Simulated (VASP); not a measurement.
# Ru (P6_3/mmc) in VASP: further runs, part 2 of 2

VASP 6.6.1. Earlier steps stand in the parts before.

### Step 3. Single point, RPBE (12.35 Å³/atom)

This run uses another cell than the first one, of 12.35 Å³/atom.

INCAR reads:

```
SYSTEM = Ru
ALGO = Normal
EDIFF = 1E-6
ENCUT = 520
GGA = RP
ISIF = 2
ISMEAR = -1
LASPH = .True.
LCHARG = .False.
LREAL = .False.
LWAVE = .False.
NBANDS = 36
NELM = 80
PREC = Accurate
SIGMA = 0.1
```

KPOINTS reads:

```
k-points
0
Gamma
  15 15 4
  0 0 0
```

POSCAR reads:

```
Ru
1.0
    2.6098120176      0.0000000000      0.0000000000
   -1.3049060088      2.2601635063      0.0000000000
    0.0000000000      0.0000000000      8.3782448874
Ru
4
Direct
    0.0000000000      0.0000000000      1.0000000000
    0.0000000000      0.0000000000      0.5000000000
    0.3333333333      0.6666666667      0.2500000000
    0.6666666667      0.3333333333      0.7500000000
```

Potentials or basis: VASP PAW PBE potentials, release 64 (Ru_pv).

The run is started by

```sh
$ cat potpaw_PBE.64/Ru_pv/POTCAR > POTCAR
$ mpirun -np 1 vasp_std > vasp.out
```

OUTCAR:

```text
SYSTEM = Ru
   EDIFF = 1E-6
   ENCUT = 520
   GGA = RP
   ISIF = 2
   ISMEAR = -1
   LASPH = .True.
   LREAL = .False.
   NELM = 80
   PREC = Accurate

 ion  position               nearest neighbor table
   1  0.000  0.000  0.000-   3 2.58   4 2.58   3 2.58   4 2.58   4 2.58   3 2.58
   2  0.000  0.000  0.500-   3 2.58   4 2.58   3 2.58   4 2.58   4 2.58   3 2.58
   3  0.333  0.667  0.250-   1 2.58   2 2.58   1 2.58   2 2.58   1 2.58   2 2.58
   4  0.667  0.333  0.750-   1 2.58   2 2.58   1 2.58   2 2.58   1 2.58   2 2.58

  LATTYP: Found a hexagonal cell.
 ALAT       =     2.6098120176
 C/A-ratio  =     3.2102867298

  Lattice vectors:

 A1 = (   2.6098120176,   0.0000000000,   0.0000000000)
 A2 = (  -1.3049060088,   2.2601635063,   0.0000000000)
 A3 = (   0.0000000000,   0.0000000000,   8.3782448874)

Analysis of symmetry for initial positions (statically):
=====================================================================
 Subroutine PRICEL returns:
 Original cell was already a primitive cell.

 Routine SETGRP: Setting up the symmetry group for a
 hexagonal supercell.

 Subroutine GETGRP returns: Found 24 space group operations
 (whereof 12 operations were pure point group operations)
 out of a pool of 24 trial point group operations.

The static configuration has the point symmetry D_3d.
 The point group associated with its full space group is D_6h.

Analysis of symmetry for dynamics (positions and initial velocities):
=====================================================================
 Subroutine PRICEL returns:
 Original cell was already a primitive cell.

 Routine SETGRP: Setting up the symmetry group for a
 hexagonal supercell.

 Subroutine GETGRP returns: Found 24 space group operations
 (whereof 12 operations were pure point group operations)
 out of a pool of 24 trial point group operations.

The dynamic configuration has the point symmetry D_3d.
 The point group associated with its full space group is D_6h.

 Subroutine INISYM returns: Found 24 space group operations
[... 121 lines left out ...]
     AMIX_MAG =   1.60;   BMIX_MAG =  1.00
  volume/ion in A,a.u.               =      12.35        83.38
  Fermi-wavevector in a.u.,A,eV,Ry     =   1.706751  3.225291 39.633750  2.912998
  Thomas-Fermi vector in A             =   2.785730
   LORBIT       =      0    0 simple, 1 ext, 2 COOP (PROOUT), +10 PAW based schemes
   GGA     = RP    functional components
   LHFCALC =     F    Hartree Fock is set to
   AEXX    =    0.0000 exact exchange contribution
   IVDW    =     0    specifies the selected vdW correction
   LEPSILON=     F    determine dielectric tensor
   LRPA    =     F    only Hartree local field effects (RPA)
 non-spin polarized calculation
  energy-cutoff  :      520.00
  volume of cell :       49.42
 maximum number of plane-waves:      1359
 NGX is ok and might be reduce to    20

 number of electron      55.9999985 magnetization

 Free energy of the ion-electron system (eV)
  ---------------------------------------------------
  ext. energy  EPLUGINS =         0.00000000
  ---------------------------------------------------
  free energy    TOTEN  =       -33.18160463 eV

  energy without entropy =      -33.06240395  energy(sigma->0) =      -33.12200429

 E-fermi :  14.6941     XC(G=0): -14.6435

 val. band max:       14.6727388494   @ k =   0.3333   0.2000   0.5000
 cond. band min:      14.7020487310   @ k =   0.0667   0.0667   0.2500
 fundamental gap:      0.0293098816
 Fermi energy:        14.6940545816

 k-point     1 :       0.0000    0.0000    0.0000
  band No.  band energies     occupation
      1     -29.2982      2.00000
      2     -28.6003      2.00000
      3     -28.5359      2.00000
      4     -28.0400      2.00000
      5     -28.0400      2.00000
      6     -27.9502      2.00000
[... 925 lines left out ...]
     35      22.1016      0.00000
     36      22.6681      0.00000

 [... further k-points ...]

------------------------ aborting loop because EDIFF is reached ----------------------------------------

  FORCE on cell =-STRESS in cart. coord.  units (eV):
  Direction    XX          YY          ZZ          XY          YZ          ZX
  --------------------------------------------------------------------------------------
  -------------------------------------------------------------------------------------
  Total       15.1951495     15.1951495     16.2201442      0.0000000      0.0000000     -0.0000000
  in kB      492.6215692    492.6215692    525.8515503      0.0000000      0.0000000     -0.0000000
  external PRESSURE =     503.6982296 kB  Pullay stress =       0.0000000 kB

 VOLUME and BASIS-vectors are now :
 -----------------------------------------------------------------------------
  energy-cutoff  :      520.00
  volume of cell :       49.42
      direct lattice vectors                 reciprocal lattice vectors
     2.609812018  0.000000000  0.000000000     0.383169360  0.221222933  0.000000000
    -1.304906009  2.260163506  0.000000000     0.000000000  0.442445866  0.000000000
     0.000000000  0.000000000  8.378244887     0.000000000  0.000000000  0.119356740

 POSITION                                       TOTAL-FORCE (eV/Angst)
 -----------------------------------------------------------------------------------
      0.00000      0.00000      0.00000         0.000000     -0.000000     -0.000000
      0.00000      0.00000      4.18912         0.000000     -0.000000     -0.000000
     -0.00000      1.50678      2.09456         0.000000     -0.000000     -0.000000
      1.30491      0.75339      6.28368        -0.000000      0.000000      0.000000
 -----------------------------------------------------------------------------------
    total drift:                                0.000000     -0.000000      0.000000

  FREE ENERGIE OF THE ION-ELECTRON SYSTEM (eV)
  ---------------------------------------------------
  free  energy   TOTEN  =       -33.1816046320 eV

  energy  without entropy=      -33.0624039476  energy(sigma->0) =      -33.12200429
```

Wall time 2 min (1 thread of Intel Xeon Platinum 8259CL at 2.50GHz (Skylake/Cascade Lake), shared host); peak memory 0.23 GiB.

What came out:

```
Free energy            : -33.1816 eV
Pressure               : 50.4 GPa
Band gap on the k mesh : zero (bands 28 and 29 overlap by 3.28 eV)
```

Levels at points of the mesh, in eV from the Fermi level:
```tsv
k point	band 26	band 27	band 28	band 29	band 30	band 31
(0.00, 0.00, 0.00)	-2.46	-2.46	-0.94	-0.94	-0.12	-0.12
(0.00, 0.00, 0.50)	-2.79	-0.61	-0.61	-0.46	-0.46	-0.46
```

Caveat: the cell stands under pressure; the PAW data sets were made with another functional, which shifts forces and pressure a little.

The gap in the log of VASP goes by the Fermi energy; the results here count the filled bands.